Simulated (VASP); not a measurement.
# Mo16H3S32N in VASP: single point with PBE+D3(BJ)

Aim: the single point of Mo16H3S32N with PBE+D3(BJ).

All numbers are computed with VASP 6.6.1; they aren't measurements. Logs are shortened: lines on timing, memory, paths and dates and some standing lists are left out, and cuts for length are marked.

## 1. The cell of the first run

The cell holds a slab with vacuum, 52 atoms: a = 12.640 Å, b = 12.640 Å, c = 18.630 Å, α = 90.00°, β = 90.00°, γ = 120.00°.

## 2. Single point, PBE+D3(BJ)

INCAR

```
  PREC = Accurate
  ENCUT = 520
  EDIFF = 1E-6
  ISMEAR = 0
  SIGMA = 0.03
  LREAL = Auto
  LASPH = T
  NELM = 120
  ALGO = Normal
  ISIF = 2
  LWAVE = F
  LCHARG = F
  LDIPOL = T
  IDIPOL = 3
  DIPOL = 0.5 0.5 0.238
  GGA = PE
  IVDW = 12
  NBANDS = 244
  GGA_COMPAT = F
  NELMDL = -8
```

KPOINTS

```
Automatic mesh
0
Gamma
  1 1 1
```

POSCAR

```
Mo16H3S32N
1.0
   12.6400000000      0.0000000000      0.0000000000
   -6.3200000000     10.9465611038      0.0000000000
    0.0000000000      0.0000000000     18.6300000000
Mo S N H
16 32 1 3
Direct
   -0.0102458400     -0.0036670100      0.2187013800
   -0.0102125800      0.2464043900      0.2186329200
   -0.0102159400      0.4963908300      0.2188783200
   -0.0102336000      0.7463851300      0.2189481600
    0.2397741600     -0.0035781700      0.2189082800
    0.2396653500      0.2463385200      0.2183988300
    0.2397844200      0.4963855100      0.2188609500
    0.2398075900      0.7464193600      0.2189584200
    0.4898134800     -0.0035946800      0.2189305700
    0.4899271400      0.2465943900      0.2190924500
    0.4898726600      0.4963235500      0.2191266400
    0.4897926900      0.7463933000      0.2189513200
    0.7397679000     -0.0036595700      0.2187157000
    0.7398205700      0.2463838900      0.2184699200
    0.7395975000      0.4962628100      0.2191695000
    0.7397278500      0.7462607100      0.2186812100
    0.1564480100      0.0799634800      0.3026301800
    0.1564144500      0.0794412800      0.1347335100
    0.1564355800      0.3295370600      0.3025915800
    0.1564713600      0.3299802000      0.1346895500
    0.1564317400      0.5796491200      0.3028170500
    0.1565107100      0.5798453700      0.1349983000
    0.1564513600      0.8297834800      0.3028599800
    0.1564625300      0.8297020200      0.1350383200
    0.4064858000      0.0798114100      0.3029280400
    0.4065661400      0.0799303700      0.1350973100
    0.4056331700      0.3293400300      0.3025999600
    0.4068042700      0.3299230600      0.1349095500
    0.4063965000      0.5796722700      0.3029252000
    0.4066118200      0.5796771100      0.1350860300
    0.4065118400      0.8297656400      0.3028655800
    0.4064374600      0.8297141700      0.1350467100
    0.6566836500      0.0799302300      0.3026475300
    0.6562244700      0.0794740700      0.1347892100
    0.6568108200      0.3293896500      0.3027450800
    0.6563221800      0.3299202700      0.1349198200
    0.6565787700      0.5799944200      0.3029562100
    0.6563069200      0.5794084500      0.1350227700
    0.6566000200      0.8297285600      0.3027309900
    0.6562634900      0.8295702900      0.1348721200
    0.9064878000      0.0797691300      0.3025609700
    0.9064103300      0.0796445000      0.1347691000
    0.9063130200      0.3295397600      0.3026135200
    0.9066397900      0.3299569400      0.1347300500
    0.9064594000      0.5796824400      0.3029454700
    0.9062104800      0.5796495000      0.1351094200
    0.9063143000      0.8297425500      0.3027348700
    0.9064775600      0.8295628300      0.1348582400
    0.5586127300      0.3920848500      0.4507400300
    0.5081728100      0.4286326900      0.4699985300
    0.5063420500      0.2995993700      0.4567173300
    0.6320245100      0.4204272800      0.4841026400
```

Potentials or basis: VASP PAW PBE potentials, release 64 (Mo_sv, S, N, H).

Run with:

```
$ cat potpaw_PBE.64/Mo_sv/POTCAR potpaw_PBE.64/S/POTCAR potpaw_PBE.64/N/POTCAR potpaw_PBE.64/H/POTCAR > POTCAR
$ mpirun -np 1 vasp_gam > vasp.out
```

OUTCAR:

```text
PREC = Accurate
   ENCUT = 520
   EDIFF = 1E-6
   ISMEAR = 0
   LREAL = Auto
   LASPH = T
   NELM = 120
   ISIF = 2
   GGA = PE
   IVDW = 12
   NELMDL = -8
 IVDW          = 12

 ion  position               nearest neighbor table
   1  0.990  0.996  0.219-  41 2.40  48 2.40  42 2.40  17 2.40  18 2.40  47 2.40   4 3.16   6 3.16
                             5 3.16  13 3.16  16 3.16   2 3.16
   2  0.990  0.246  0.219-  41 2.40  44 2.40  42 2.40  43 2.40  19 2.40  20 2.40   6 3.16  14 3.16
                             3 3.16   7 3.16  13 3.16   1 3.16
   3  0.990  0.496  0.219-  43 2.40  46 2.40  22 2.40  21 2.40  44 2.40  45 2.40  14 3.16   2 3.16
                             7 3.16   4 3.16   8 3.16  15 3.16
   4  0.990  0.746  0.219-  47 2.40  46 2.40  23 2.40  24 2.40  48 2.40  45 2.40   1 3.16  16 3.16
                             3 3.16   5 3.16   8 3.16  15 3.16
   5  0.240  0.996  0.219-  17 2.40  26 2.40  24 2.40  23 2.40  18 2.40  25 2.40   6 3.16   1 3.16
                             8 3.16   4 3.16   9 3.16  10 3.16
   6  0.240  0.246  0.218-  27 2.40  28 2.40  18 2.40  20 2.40  19 2.40  17 2.40   2 3.16   1 3.16
                             5 3.16   7 3.16  11 3.16  10 3.16
   7  0.240  0.496  0.219-  19 2.40  30 2.40  22 2.40  21 2.40  20 2.40  29 2.40   6 3.16   2 3.16
                             3 3.16  12 3.16   8 3.16  11 3.16
   8  0.240  0.746  0.219-  32 2.40  24 2.40  22 2.40  21 2.40  31 2.40  23 2.40   9 3.16  12 3.16
                             5 3.16   7 3.16   4 3.16   3 3.16
   9  0.490  0.996  0.219-  33 2.40  32 2.40  26 2.40  31 2.40  34 2.40  25 2.40  13 3.16  14 3.16
[... 46 lines left out ...]
  48  0.906  0.830  0.135-  16 2.40   1 2.40   4 2.40
  49  0.559  0.392  0.451-  50 1.02  51 1.02  52 1.02
  50  0.508  0.429  0.470-  49 1.02
  51  0.506  0.300  0.457-  49 1.02
  52  0.632  0.420  0.484-  49 1.02

  LATTYP: Found a hexagonal cell.
 ALAT       =    12.6400000000
 C/A-ratio  =     1.4738924051

  Lattice vectors:

 A1 = (  12.6400000000,   0.0000000000,   0.0000000000)
 A2 = (  -6.3200000000,  10.9465611038,   0.0000000000)
 A3 = (   0.0000000000,   0.0000000000,  18.6300000000)

Analysis of symmetry for initial positions (statically):
=====================================================================
 Subroutine PRICEL returns:
 Original cell was already a primitive cell.

 Routine SETGRP: Setting up the symmetry group for a
 hexagonal supercell.

 Subroutine GETGRP returns: Found  1 space group operations
 (whereof  1 operations were pure point group operations)
 out of a pool of 24 trial point group operations.

The static configuration has the point symmetry C_1 .

Analysis of symmetry for dynamics (positions and initial velocities):
=====================================================================
 Subroutine PRICEL returns:
 Original cell was already a primitive cell.

 Routine SETGRP: Setting up the symmetry group for a
 hexagonal supercell.

 Subroutine GETGRP returns: Found  1 space group operations
 (whereof  1 operations were pure point group operations)
 out of a pool of 24 trial point group operations.

The dynamic configuration has the point symmetry C_1 .

 Subroutine INISYM returns: Found  1 space group operations
 (whereof  1 operations are pure point group operations),
 and found     1 'primitive' translations

----------------------------------------------------------------------------------------

                                     Primitive cell

  volume of cell :    2577.7312

  direct lattice vectors                    reciprocal lattice vectors
    12.640000000  0.000000000  0.000000000     0.079113924  0.045676445  0.000000000
    -6.320000000 10.946561104  0.000000000     0.000000000  0.091352891  0.000000000
     0.000000000  0.000000000 18.630000000     0.000000000  0.000000000  0.053676865

  length of vectors
    12.640000000 12.640000000 18.630000000     0.091352891  0.091352891  0.053676865

  position of ions in fractional coordinates (direct lattice)
     0.989754160  0.996332990  0.218701380
     0.989787420  0.246404390  0.218632920
     0.989784060  0.496390830  0.218878320
     0.989766400  0.746385130  0.218948160
     0.239774160  0.996421830  0.218908280
     0.239665350  0.246338520  0.218398830
[... 44 lines left out ...]
     0.506342050  0.299599370  0.456717330
     0.632024510  0.420427280  0.484102640

  ion indices of the primitive-cell ions
   primitive index   ion index
                 1           1
                 2           2
                 3           3
                 4           4
                 5           5
                 6           6
[... 44 lines left out ...]
                51          51
                52          52

----------------------------------------------------------------------------------------

 KPOINTS: Automatic mesh

Automatic generation of k-mesh.
 Grid dimensions read from file:
 generate k-points for:    1    1    1

 Generating k-lattice:

  Cartesian coordinates                     Fractional coordinates (reciprocal lattice)
     0.079113924  0.045676445  0.000000000     1.000000000  0.000000000  0.000000000
     0.000000000  0.091352891  0.000000000     0.000000000  1.000000000  0.000000000
     0.000000000  0.000000000  0.053676865     0.000000000  0.000000000  1.000000000

  Length of vectors
     0.091352891  0.091352891  0.053676865

  Shift w.r.t. Gamma in fractional coordinates (k-lattice)
     0.000000000  0.000000000  0.000000000

 Subroutine IBZKPT returns following result:
 ===========================================

 Found      1 irreducible k-points:

 Following reciprocal coordinates:
            Coordinates               Weight
  0.000000  0.000000  0.000000      1.000000
   k-points           NKPTS =      1   k-points in BZ     NKDIM =      1   number of bands    NBANDS=    244
   number of dos      NEDOS =    301   number of ions     NIONS =     52
   total plane-waves  NPLWV = ******
   dimension x,y,z NGX =    96 NGY =   96 NGZ =  140
   dimension x,y,z NGXF=   192 NGYF=  192 NGZF=  280
   ions per type =              16  32   1   3
   NGX,Y,Z   is equivalent  to a cutoff of  12.63, 12.63, 12.49 a.u.
   NGXF,Y,Z  is equivalent  to a cutoff of  25.25, 25.25, 24.99 a.u.
 SYSTEM =  unknown system
   PREC   = accura    normal or accurate (medium, high low for compatibility)
   ISTART =      0    job   : 0-new  1-cont  2-samecut
   ICHARG =      2    charge: 1-file 2-atom 10-const
   ISPIN  =      1    spin polarized calculation?
   LNONCOLLINEAR =      F non collinear calculations
   LSORBIT =      F    spin-orbit coupling
   LASPH  =      T    aspherical Exc in radial PAW
   ENCUT  =  520.0 eV  38.22 Ry    6.18 a.u.  23.50 23.50 34.64*2*pi/ulx,y,z
   NELM   =    120;   NELMIN=  2; NELMDL= -8     # of ELM steps
   EDIFF  = 0.1E-05   stopping-criterion for ELM
   LREAL  =      T    real-space projection
   EDIFFG = 0.1E-04   stopping-criterion for IOM
   NSW    =      0    number of steps for IOM
   IBRION =     -1    ionic relax: 0-MD 1-quasi-New 2-CG
   NFREE  =      0    steps in history (QN), initial steepest desc. (CG)
   ISIF   =      2    stress and relaxation
   ISYM   =      2    0-nonsym 1-usesym 2-fastsym
   POTIM  = 0.5000    time-step for ionic-motion
   TEBEG  =    0.0;   TEEND  =   0.0 temperature during run
   PSTRESS=    0.0 pullay stress
   NELECT =     424.0000    total number of electrons
   NUPDOWN=      -1.0000    fix difference up-down
   EMIN   =  10.00;   EMAX   =-10.00  energy-range for DOS
   EFERMI =   0.00;   METHOD = LEGACY
   ISMEAR =     0;   SIGMA  =   0.03  broadening in eV -4-tet -1-fermi 0-gaus
   EFERMI_NEDOS =   21; number of points for ismear=-14 and -15
   IALGO  =     38    algorithm
   IMIX   =      4    mixing-type and parameters
     AMIX     =   0.40;   BMIX     =  1.00
     AMIX_MAG =   1.60;   BMIX_MAG =  1.00
  volume/ion in A,a.u.               =      49.57       334.53
  Fermi-wavevector in a.u.,A,eV,Ry     =   0.896983  1.695052 10.946956  0.804579
  Thomas-Fermi vector in A             =   2.019510
   LORBIT       =      0    0 simple, 1 ext, 2 COOP (PROOUT), +10 PAW based schemes
   GGA     = PE    functional components
   LHFCALC =     F    Hartree Fock is set to
   AEXX    =    0.0000 exact exchange contribution
   IVDW    =    12    specifies the selected vdW correction
   LEPSILON=     F    determine dielectric tensor
   LRPA    =     F    only Hartree local field effects (RPA)
 non-spin polarized calculation
 Gauss-broadening in eV      SIGMA  =   0.03
  energy-cutoff  :      520.00
  volume of cell :     2577.73
 maximum number of plane-waves:     34712
 NGX is ok and might be reduce to    96
   NGX = 47   NGY = 47   NGZ = 69

 dipolmoment           0.000000      0.000000      0.002908 electrons x Angstroem

 number of electron     423.9999998 magnetization

 dipolmoment           0.000000      0.000000     -0.331304 electrons x Angstroem

 Free energy of the ion-electron system (eV)
  ---------------------------------------------------
  ext. energy  EPLUGINS =         0.00000000
  ---------------------------------------------------
  free energy    TOTEN  =      -370.04451998 eV

  energy without entropy =     -370.04451998  energy(sigma->0) =     -370.04451998

 E-fermi :  -1.3459     XC(G=0):  -4.2536

 val. band max:       -1.5117929951   @ k =   0.0000   0.0000   0.0000
 cond. band min:       0.6919055975   @ k =   0.0000   0.0000   0.0000
 fundamental gap:      2.2036985925
 Fermi energy:        -1.3459113581

 k-point     1 :       0.0000    0.0000    0.0000
  band No.  band energies     occupation
      1     -62.3078      2.00000
      2     -62.2903      2.00000
      3     -62.2898      2.00000
      4     -62.2888      2.00000
      5     -62.2856      2.00000
      6     -62.2834      2.00000
[... 216 lines left out ...]
    223       0.7496      0.00000
    224       0.7794      0.00000
 [bands above 224 left out]

------------------------ aborting loop because EDIFF is reached ----------------------------------------

 vacuum level on the upper side and lower side of the slab       (xc-potential included)        -0.271         0.156

 Edisp (eV)  -15.48722

 E8    (eV) :    -6.6608

  FORCE on cell =-STRESS in cart. coord.  units (eV):
  Direction    XX          YY          ZZ          XY          YZ          ZX
  --------------------------------------------------------------------------------------
  -------------------------------------------------------------------------------------
  Total      -4.73974    -4.81526    -1.28349    -0.01844     0.06149     0.02875
  in kB      -2.94596    -2.99290    -0.79775    -0.01146     0.03822     0.01787
  external pressure =       -2.25 kB  Pullay stress =        0.00 kB

 VOLUME and BASIS-vectors are now :
 -----------------------------------------------------------------------------
  energy-cutoff  :      520.00
  volume of cell :     2577.73
      direct lattice vectors                 reciprocal lattice vectors
    12.640000000  0.000000000  0.000000000     0.079113924  0.045676445  0.000000000
    -6.320000000 10.946561104  0.000000000     0.000000000  0.091352891  0.000000000
     0.000000000  0.000000000 18.630000000     0.000000000  0.000000000  0.053676865

 POSITION                                       TOTAL-FORCE (eV/Angst)
 -----------------------------------------------------------------------------------
      6.21367     10.90642      4.07441         0.001458      0.001127      0.004422
     10.95364      2.69728      4.07313         0.002783      0.000358      0.004295
      9.37368      5.43377      4.07770         0.000230     -0.000633      0.002920
      7.79349      8.17035      4.07900         0.000647      0.000299      0.002883
     -3.26664     10.90739      4.07826        -0.000100     -0.001327      0.003266
      1.47251      2.69656      4.06877        -0.000427      0.000645      0.008550
[... 44 lines left out ...]
      4.50670      3.27958      8.50864         0.005219     -0.006174     -0.023316
      5.33169      4.60223      9.01883         0.016268      0.011290     -0.023166
 -----------------------------------------------------------------------------------
    total drift:                               -0.012240      0.016909     -0.022382

  FREE ENERGIE OF THE ION-ELECTRON SYSTEM (eV)
  ---------------------------------------------------
  free  energy   TOTEN  =      -385.5317433272 eV

  energy  without entropy=     -385.5317433272  energy(sigma->0) =     -385.53174333

 vacuum level on the upper side and lower side of the slab         3.934         4.361
```

Wall time 68 min (1 thread of AMD EPYC 7R13, shared host); peak memory 2 GiB.

What came out:

```
Free energy                : -385.5317 eV
Largest force              : 0.072 eV/Å
Band gap on the k mesh     : 2.20 eV
Dispersion energy per atom : -0.298 eV
```

Forces on the atoms (eV/Å):
```
Mo   0.001  0.001  0.004
Mo   0.003  0.000  0.004
Mo   0.000 -0.001  0.003
Mo   0.001  0.000  0.003
Mo   0.000 -0.001  0.003
Mo   0.000  0.001  0.009
Mo   0.000 -0.001  0.003
Mo   0.000 -0.001  0.003
Mo   0.001  0.001  0.003
Mo   0.002 -0.002  0.001
Mo  -0.001  0.001 -0.002
Mo   0.002 -0.001  0.002
Mo   0.001 -0.001  0.004
Mo  -0.003  0.000  0.005
Mo  -0.001 -0.002  0.001
Mo  -0.002  0.001  0.006
S    0.000 -0.002 -0.018
S   -0.001 -0.003  0.012
S   -0.003  0.000 -0.018
S   -0.002 -0.001  0.012
S   -0.001  0.001 -0.015
S   -0.002  0.000  0.012
S    0.000  0.000 -0.016
S   -0.001 -0.001  0.012
S    0.001  0.000 -0.013
S    0.000  0.000  0.013
S   -0.003 -0.002 -0.020
S   -0.001 -0.002  0.013
S    0.000  0.000 -0.013
S   -0.002  0.000  0.013
S    0.000  0.001 -0.014
S   -0.001  0.000  0.010
S    0.001  0.001 -0.014
S    0.000  0.000  0.010
S    0.005  0.000 -0.018
S    0.001  0.001  0.014
S    0.002  0.000 -0.013
S    0.002  0.000  0.013
S    0.002  0.001 -0.014
S    0.000  0.000  0.011
S   -0.001 -0.001 -0.016
S   -0.001 -0.001  0.011
S   -0.002  0.001 -0.016
S   -0.002  0.000  0.011
S    0.001 -0.001 -0.014
S    0.001  0.000  0.013
S    0.000  0.000 -0.016
S    0.001 -0.001  0.012
N   -0.011 -0.002  0.072
H   -0.006  0.011 -0.024
H    0.005 -0.006 -0.023
H    0.016  0.011 -0.023
```

Levels at points of the mesh, in eV from the valence-band top:
| k point | band 209 | band 210 | band 211 | band 212 | band 213 | band 214 | band 215 | band 216 |
| --- | --- | --- | --- | --- | --- | --- | --- | --- |
| (0.00, 0.00, 0.00) | -0.47 | -0.47 | -0.44 | 0.00 | 2.20 | 2.21 | 2.21 | 2.21 |

Caveat: the k points lie up to 0.57 Å⁻¹ apart.
